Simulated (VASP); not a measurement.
Wanted: the native input for a VASP 6.6.1 run.

- Task: single point
- Functional: PBE
- Potentials or basis: VASP PAW PBE potentials, release 64 (C)
- Cutoff: 520 eV
- k mesh: 21 × 21 × 6
- Occupations: gaussian, width 0.15 eV
- Spin: no spin polarisation
- Dipole correction: no
- Further INCAR settings: ALGO = Normal; EDIFF = 1e-06; NBANDS = 16

The structure of C lies in POSCAR:

```
C
1.0
    1.1479639075     -2.1541510529      0.0000000000
    1.1479639075      2.1541510529      0.0000000000
    0.0000000000      0.0000000000      8.7808275126
C
4
Direct
    0.0833329406      0.9166670594      0.7503043452
    0.5833329406      0.4166670594      0.2496956548
    0.9166670594      0.0833329406      0.2496956548
    0.4166670594      0.5833329406      0.7503043452
```

The input as run:

INCAR

```
  PREC = Accurate
  ENCUT = 520
  EDIFF = 1E-6
  ISMEAR = 0
  SIGMA = 0.15
  LREAL = False
  LASPH = True
  NELM = 100
  ALGO = Normal
  ISIF = 2
  LWAVE = False
  LCHARG = True
  GGA = PE
  LELF = True
  LVHAR = True
  NBANDS = 16
```

KPOINTS

```
regular mesh
0
Gamma
  21 21 6
```

Potentials or basis: VASP PAW PBE potentials, release 64 (C).

The run is started by

```sh
$ cat potpaw_PBE.64/C/POTCAR > POTCAR
$ mpirun -np 1 vasp_std > vasp.out
```

It gave:

```json
{
  "Pressure": "24.5 GPa",
  "Largest force": "1.403 eV/Å"
}
```

Caveat: the stress differs along the axes, from -0 to 69 GPa; this functional lacks dispersion, which binds layers or chains, so the pressure and a relaxed spacing across them are unreliable; forces of over 1 eV/Å act on the atoms, so gaps and moduli don't describe the material at rest.

Run time: 2.1 min on 1 thread of Intel(R) Xeon(R) 6975P-C (Granite Rapids) (shared host), peak memory 0.34 GiB.
